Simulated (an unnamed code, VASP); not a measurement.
# Ga6H: VASP beside the unnamed code

```
Ga H
1.0
    -3.10007    3.06324    3.10007
     3.10007   -3.06324    3.10007
     3.10007    3.06324   -3.10007
Ga H
6 1
Direct
  0.23138 0.63657 0.38119
  0.37500 0.25000 0.62500
  0.74462 0.86343 0.09481
  0.12500 0.75000 0.87500
  0.61881 0.35019 0.25538
  0.90519 0.14981 0.76862
  0.62500 0.75000 0.37500
```

Alike in both runs: task relaxation of cell and atoms; functional PBE; k mesh 8 × 8 × 8; occupations gaussian, width 0.1 eV; no spin polarisation.

|  | VASP | unnamed code |
| --- | --- | --- |
| version | VASP 6.6.1 | unnamed code |
| potentials or method | VASP PAW PBE potentials, release 64 (Ga_d, H) | scalar-relativistic, plane waves, PAW |
| plane-wave cutoff (eV) | 500 | 420 |
| valence electrons in the cell | 79 | 79 |

VASP gave:

- gap on the k mesh at the Fermi level, each at its own relaxed structure (eV): none
- relaxed volume (Å³/atom): 16.91
- relaxed length of the cell vector where the two differ most in proportion (Å): 5.358

Task: Which values does the unnamed code return?

Result: gap on the k mesh at the Fermi level, each at its own relaxed structure (eV): none; relaxed volume (Å³/atom): 16.94; relaxed length of the cell vector where the two differ most in proportion (Å): 5.361.

A gap of «none» marks a metal or a gap that the smearing closes.

Run times:

- unnamed code: 38 s of wall time on 2 threads of an Intel Xeon Platinum 8581C (Emerald Rapids), started by `dft run input.yaml --threads 2 --pin off --max-ram 5120MiB --backend cpu --events-out ev --progress --plain --runs-dir out`.

Each time is that of a single run on a host shared with other jobs, which can slow it. The unnamed code's time covers its whole relaxation, of 3 steps. The unnamed code was a development build. These times show the scale of the cost.
